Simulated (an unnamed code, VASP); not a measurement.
**Two plane-wave programs on B**

```
B
1.0
     2.61972    0.00000    0.00000
    -1.30986    2.26874    0.00000
     0.00000    0.00000    3.79175
B
2
Direct
  0.33333 0.66667 0.00000
  0.66667 0.33333 0.00000
```

Alike in both runs: task relaxation of cell and atoms; functional PBE; dispersion D3(BJ); k mesh 12 × 12 × 6; occupations gaussian, width 0.1 eV; no spin polarisation.

|  | VASP | unnamed code |
| --- | --- | --- |
| version | VASP 6.6.1 | unnamed code |
| potentials or method | VASP PAW PBE potentials, release 64 (B), cutoff 600 eV | scalar-relativistic, plane waves, PAW |
| valence electrons in the cell | 6 | 6 |

```csv
,VASP,unnamed code,unnamed code less VASP
"gap on the k mesh at the Fermi level, each at its own relaxed structure (eV)",none,none,-
relaxed volume (Å³/atom),7.34,7.33,-0.014
relaxed cell length with the largest relative difference (Å),1.868,1.866,-0.0020
```

A gap of «none» marks a metal or a gap that the smearing closes.

Noted on VASP's run: the volume moved by over 15 %.

Time and hardware:

|  | VASP | unnamed code |
| --- | --- | --- |
| wall time | not given | 17 s |
| run on | 1 core | 1 thread |
| processor | AMD EPYC 7R43 (Zen 3) | Arm Neoverse V2 |
| launch command | `mpirun -np 1 vasp_std > vasp.out` | `dft run input.yaml --threads 1 --pin off --max-ram 2560MiB --backend cpu --events-out ev --progress --plain --runs-dir out` |

Each run was timed once on a host shared with other jobs, which can slow it. The unnamed code's time covers its whole relaxation, of 19 steps. The unnamed code was a development build. These times show the scale of the cost.
